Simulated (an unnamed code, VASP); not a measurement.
## Two plane-wave programs on CdS

Contents of POSCAR:

```
CdS
1.0
    4.2611695877      0.0000000000      0.0000000000
   -2.1305847939      3.6902811128      0.0000000000
    0.0000000000      0.0000000000      5.8041729400
Cd S
1 1
Direct
    0.0000000000      0.0000000000      0.4426919200
    0.6666666667      0.3333333333      0.4343080800
```

File INCAR.step1:

```
PREC = Accurate ; ENCUT = 520
EDIFF = 1E-5 ; ISMEAR = -1
SIGMA = 0.05 ; LREAL = False
LASPH = True ; NELM = 100
ALGO = Normal ; ISIF = 2
LWAVE = True ; LCHARG = False
GGA = PE ; NBANDS = 16
```

INCAR.step2

```
PREC = Accurate ; ENCUT = 520
EDIFF = 1E-6 ; ISMEAR = -1
SIGMA = 0.05 ; LREAL = False
LASPH = True ; NELM = 100
ALGO = Normal ; ISIF = 2
LWAVE = False ; LCHARG = False
GGA = PE ; LHFCALC = True
HFSCREEN = 0.2079 ; PRECFOCK = Normal
ISTART = 1 ; NBANDS = 16
```

Contents of KPOINTS:

```
regular mesh
0
Gamma
  4 4 3
```

The input input.yaml:

```yaml
crystal:
  lattice:
    - [4.2611695877, 0.0, 0.0]
    - [-2.1305847939, 3.6902811128, 0.0]
    - [0.0, 0.0, 5.80417294]
  atoms:
    - { symbol: Cd, position: [0.0, 0.0, 0.44269192] }
    - { symbol: S, position: [0.6666666667, 0.3333333333, 0.43430808] }
hamiltonian:
  xc: hse06
  pseudopotentials: { kind: paw }
kpoints:
  mp_grid: { grid: [4, 4, 3] }
  band_path:
    path:
      - [[0.0, 0.0, 0.0], [0.5, 0.0, 0.0], [0.3333333333, 0.3333333333, 0.0], [0.0, 0.0, 0.0], [0.0, 0.0, 0.5], [0.5, 0.0, 0.5], [0.3333333333, 0.3333333333, 0.5], [0.0, 0.0, 0.5]]
      - [[0.5, 0.0, 0.5], [0.5, 0.0, 0.0]]
      - [[0.3333333333, 0.3333333333, 0.0], [0.3333333333, 0.3333333333, 0.5]]
    npoints: 4
scf:
  occupations: { method: fermi_dirac, width: 0.05 }
  n_extra_bands: 6
output:
  forces: true
  stress: true
  eigenvalues: true
  fatbands: false
```

Alike in both runs: functional HSE06; k mesh 4 × 4 × 3; occupations fermi-dirac, width 0.05 eV; no spin polarisation.

|  | VASP | unnamed code |
| --- | --- | --- |
| version | VASP 6.6.1 | unnamed code |
| potentials or method | VASP PAW PBE potentials, release 64 (Cd, S) | unnamed-code PAW |
| plane-wave cutoff (eV) | 520 | 420 |
| valence electrons in the cell | 18 | 26 |
| task | single point | band structure |

The unnamed code gave:

* gap on the k mesh at the Fermi level (eV): 2.49
* least direct gap on the mesh (eV): 2.49
* pressure (GPa): -0.7
* traceless stress, the component that is largest in VASP (GPa): 0.74
* rms of the force components (eV/Å): 0.010

Problem. Estimate VASP's values.

Solution. gap on the k mesh at the Fermi level (eV): 2.49; least direct gap on the mesh (eV): 2.49; pressure (GPa): -0.6; traceless stress, the component that is largest in VASP (GPa): 0.59; rms of the force components (eV/Å): 0.009.

Atom by atom the forces differ by 0.002 eV/Å (rms over components). With one functional, cell and mesh, what is left measures potentials, basis and numerics. VASP's potentials hold 18 valence electrons a cell and the unnamed code's 26, so a difference there can come from the potentials and not from the codes.

The k mesh is coarse, so the values compare programs but aren't converged.

Time and hardware:

|  | VASP | unnamed code |
| --- | --- | --- |
| wall time | not given | 21 s |
| run on | 1 core | 2 threads |
| processor | AMD EPYC 7R13 (Zen 3) | AMD EPYC 7R13 (Zen 3) |
| GPUs | none | 1 NVIDIA H100 GPU |
| launch command | `mpirun -np 1 vasp_std > vasp.out` | not recorded |

Each run was timed once on a host shared with other jobs, which can slow it. A time includes anything else that the run computed. The unnamed code was a development build. These times show the scale of the cost.
